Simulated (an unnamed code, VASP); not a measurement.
**BaTiO3: VASP beside the unnamed code**

```
Ba Ti O
1.0
     4.00822    0.00000    0.00000
     0.00000    2.87328    2.88592
     0.00000   -2.87328    2.88592
Ba Ti O
1 1 3
Direct
  0.00000 0.00808 0.00808
  0.50000 0.51971 0.51971
  0.00000 0.53044 0.60875
  0.50000 0.49381 0.98300
  0.50000 0.98300 0.49381
```

Alike in both runs: task single point; functional PBE; k mesh 6 × 6 × 6; occupations gaussian, width 0.05 eV; no spin polarisation; Hubbard terms Ti d U = 4.0 eV.

```csv
,VASP,unnamed code
version,VASP 6.6.1,unnamed code
potentials or method,"VASP PAW PBE potentials, release 64 (Ba_sv, Ti_sv, O)","scalar-relativistic, plane waves, PAW"
plane-wave cutoff (eV),520,420
valence electrons in the cell,40,40
```

|  | VASP | unnamed code | unnamed code less VASP |
| --- | --- | --- | --- |
| gap on the k mesh at the Fermi level (eV) | 2.11 | 2.15 | +0.035 |
| least direct gap on the mesh (eV) | 2.42 | 2.43 | +0.015 |
| pressure (GPa) | 5.1 | 1.6 | -3.55 |
| traceless stress, the component that is largest in VASP (GPa) | -1.04 | -1.31 | -0.264 |
| rms of the force components (eV/Å) | 0.974 | 0.857 | -0.1165 |

The programs project onto different local orbitals, so the same U acts differently, and such runs can settle in different states. Atom by atom the forces differ by 0.244 eV/Å (rms over components).

Neither program's run includes spin-orbit coupling.

Run times:

|  | VASP | unnamed code |
| --- | --- | --- |
| wall time | not given | 15 s |
| run on | 1 core | 2 threads |
| processor | Intel Xeon 6975P-C (Granite Rapids) | Intel Xeon Platinum 8259CL (Skylake/Cascade Lake) |
| launch command | `mpirun -np 1 vasp_std > vasp.out` | `dft run input.yaml --threads 2 --pin off --max-ram 5120MiB --backend cpu --events-out ev --progress --plain --runs-dir out` |

Each time is that of a single run on a shared host, so it is rough. A time includes anything else that the run computed. The unnamed code was a development build.
